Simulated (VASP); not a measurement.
## RuAuCl4: single point with PBE

RuAuCl4:

```
CELL_PARAMETERS angstrom
5.55767 0.00000 0.00000
0.00000 5.55767 0.00000
0.00000 0.00000 5.55767
ATOMIC_POSITIONS crystal
Ru 0.50000 0.50000 0.50000
Au 0.00000 0.00000 0.00000
Cl 0.26612 0.26612 0.26612
Cl 0.73388 0.73388 0.26612
Cl 0.73388 0.26612 0.73388
Cl 0.26612 0.73388 0.73388
```

The cell was generated, and may not be a known phase.

* Program: VASP 6.6.1
* Task: single point
* Functional: PBE
* Potentials or basis: VASP PAW PBE potentials, release 64 (Ru_pv, Au, Cl)
* Cutoff: 520 eV
* k mesh: 6 × 6 × 6
* Occupations: gaussian, width 0.1 eV
* Spin: collinear spin, ferromagnetic start
* Starting moments: [0.42, 0.0, 0.0, 0.0, 0.0, 0.0] μB
* Dipole correction: no
* Further INCAR settings: ALGO = Normal; EDIFF = 1e-06; NBANDS = 40

- Pressure: -0.1 GPa
- Largest force: 0.012 eV/Å
- Net moment: 0.68 μB per cell
- Site moments: Ru +0.47; Au +0.01; Cl +0.03 μB
- Valence electrons inside the program's atomic spheres: Ru 12.50; Au 9.51; Cl 5.05

Forces in eV/Å, atoms in the order of the input:
```
Ru   0.000  0.000  0.000
Au   0.000  0.000  0.000
Cl   0.007  0.007  0.007
Cl  -0.007 -0.007  0.007
Cl  -0.007  0.007 -0.007
Cl   0.007 -0.007 -0.007
```

Levels at points of the mesh, in eV from the Fermi level:
Spin up:
```csv
k point,band 24,band 25,band 26,band 27,band 28,band 29,band 30,band 31
"(0.00, 0.00, 0.00)",-2.49,-0.42,-0.42,0.97,0.97,0.97,1.05,5.41
"(0.50, 0.00, 0.00)",-1.83,-0.48,-0.48,-0.38,0.40,0.40,2.79,4.79
"(0.50, 0.50, 0.00)",-1.77,-0.41,-0.36,-0.30,0.57,0.57,3.15,6.39
"(0.50, 0.50, 0.50)",-2.37,-0.07,-0.07,0.92,0.92,0.92,1.58,5.97
```
Spin down:
| k point | band 22 | band 23 | band 24 | band 25 | band 26 | band 27 | band 28 | band 29 | band 30 | band 31 |
| --- | --- | --- | --- | --- | --- | --- | --- | --- | --- | --- |
| (0.00, 0.00, 0.00) | -2.45 | -2.45 | -2.45 | -0.08 | -0.08 | 1.09 | 1.12 | 1.12 | 1.12 | 5.44 |
| (0.50, 0.00, 0.00) | -1.97 | -1.79 | -1.79 | -0.22 | -0.16 | -0.11 | 0.56 | 0.56 | 2.84 | 4.85 |
| (0.50, 0.50, 0.00) | -1.84 | -1.84 | -1.73 | -0.26 | -0.03 | 0.03 | 0.73 | 0.73 | 3.20 | 6.41 |
| (0.50, 0.50, 0.50) | -2.32 | -2.32 | -2.32 | 0.23 | 0.23 | 1.07 | 1.07 | 1.07 | 1.62 | 5.99 |

Wall time 7.1 min on 1 thread of Intel Xeon 8259CL, with other jobs on the host, peak memory 0.44 GiB.

Caveat: a moment this small can come from the mesh or the smearing; spin-orbit coupling is left out, which moves the levels of the heavy elements.
